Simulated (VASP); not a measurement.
The system is Al5Ga.

```
Al Ga
1.0
     5.43867    0.00000    0.00000
     0.00000    5.43867    0.00000
     0.00000    0.00000    3.31246
Al Ga
5 1
Direct
  0.72159 0.72159 0.00000
  0.27841 0.27841 0.00000
  0.27841 0.72159 0.00000
  0.72159 0.27841 0.00000
  0.00000 0.00000 0.00000
  0.50000 0.50000 0.50000
```

The cell was generated, and may not be a known phase.

```yaml
Program: VASP 6.6.1
Task: relaxation of cell and atoms
Functional: PBE
Potentials_or_basis: VASP PAW PBE potentials, release 64 (Al, Ga_d)
Cutoff: 500 eV
k_mesh: 3 × 3 × 5
Occupations: gaussian, width 0.2 eV
Spin: no spin polarisation
```

At the start: pressure 43.6 GPa; volume 16.33 Å³/atom.

Task: Where does the relaxation end?

Result: Over 9 steps the energy falls by 891.4 meV/atom and the volume is 23.68 Å³/atom (+45.0 %); space group P4/mmm (No. 123, to 0.1 Å) before and after.

Step by step:
| step | energy change (eV) | largest force (eV/Å) | pressure (GPa) | volume (Å³) |
| --- | --- | --- | --- | --- |
| 1 | 0.0000 | 0.2010 | 43.55 | 97.98 |
| 2 | -4.5437 | 0.5682 | -6.00 | 174.45 |
| 3 | -5.1603 | 0.5074 | -0.02 | 144.59 |
| 4 | -5.1654 | 0.5247 | -1.09 | 147.90 |
| 5 | -5.1665 | 0.5193 | -0.73 | 146.77 |
| 6 | -5.3116 | 0.1705 | -0.75 | 145.09 |
| 7 | -5.3430 | 0.0388 | -0.56 | 143.99 |
| 8 | -5.3443 | 0.0858 | -0.49 | 143.74 |
| 9 | -5.3484 | 0.0732 | -0.02 | 142.07 |

Final structure:
```cif
data_structure
_symmetry_space_group_name_H-M 'P 1'
_symmetry_Int_Tables_number 1
_cell_length_a 6.5042
_cell_length_b 6.5042
_cell_length_c 3.3581
_cell_angle_alpha 90.000
_cell_angle_beta 90.000
_cell_angle_gamma 90.000
_cell_volume 142.07
loop_
_atom_site_label
_atom_site_type_symbol
_atom_site_fract_x
_atom_site_fract_y
_atom_site_fract_z
_atom_site_occupancy
Al1 Al 0.71849 0.71849 0.00000 1
Al2 Al 0.28151 0.28151 0.00000 1
Al3 Al 0.28151 0.71849 0.00000 1
Al4 Al 0.71849 0.28151 0.00000 1
Al5 Al 0.00000 0.00000 0.00000 1
Ga1 Ga 0.50000 0.50000 0.50000 1
```

Caveat: the k points lie up to 0.37 Å⁻¹ apart in the final cell, too coarse for converged energies and pressures of a metal; the volume moved by over 15 % at a fixed basis, so the end points are rough; the relaxation stopped at a loose force limit of 0.08 eV/Å, so its end isn't a converged minimum.

Timing: the PBE cell relaxation behind this (6 atoms in its input) took 2.4 min on one MPI rank of Intel Xeon 8481C. Launch command: `mpirun -np 1 vasp_std > vasp.out`. The host was shared, so the time is rough.
